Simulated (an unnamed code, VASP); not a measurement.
**Two plane-wave programs on MoSe3**

```
Mo Se
1.0
     6.55863    0.00000    0.00000
    -3.27931    5.67994    0.00000
     0.00000    0.00000    3.02026
Mo Se
1 3
Direct
  0.00000 0.00000 0.00000
  0.30448 0.00000 0.50000
  0.00000 0.30448 0.50000
  0.69552 0.69552 0.50000
```

Alike in both runs: task relaxation of cell and atoms; functional PBE; k mesh 6 × 6 × 12; occupations gaussian, width 0.1 eV; no spin polarisation.

|  | VASP | unnamed code |
| --- | --- | --- |
| version | VASP 6.6.1 | unnamed code |
| potentials or method | VASP PAW PBE potentials, release 64 (Mo_sv, Se) | scalar-relativistic, plane waves, PAW |
| plane-wave cutoff (eV) | 600 | 420 |
| valence electrons in the cell | 32 | 62 |

The unnamed code gave:

- gap on the k mesh at the Fermi level, each at its own relaxed structure (eV): none
- relaxed volume (Å³/atom): 29.13
- relaxed length of the cell vector where the two differ most in proportion (Å): 3.006

Task: What did VASP give for the same quantities?

Result: gap on the k mesh at the Fermi level, each at its own relaxed structure (eV): none; relaxed volume (Å³/atom): 29.12; relaxed length of the cell vector where the two differ most in proportion (Å): 3.007.

A gap of «none» marks a metal or a gap that the smearing closes. VASP's potentials hold 32 valence electrons a cell and the unnamed code's 62, so a difference there can come from the potentials and not from the codes.

Cost of the runs:

|  | VASP | unnamed code |
| --- | --- | --- |
| wall time | not given | 130 s |
| run on | 1 core | 1 thread |
| processor | Intel Xeon 6975P-C (Granite Rapids) | Arm Neoverse V1 |
| launch command | `mpirun -np 1 vasp_std > vasp.out` | `dft run input.yaml --threads 1 --pin off --max-ram 2560MiB --backend cpu --events-out ev --progress --plain --runs-dir out` |

Each time is that of a single run on a host shared with other jobs, which can slow it. The unnamed code's time covers its whole relaxation, of 6 steps. The unnamed code was a development build. These times show the scale of the cost.
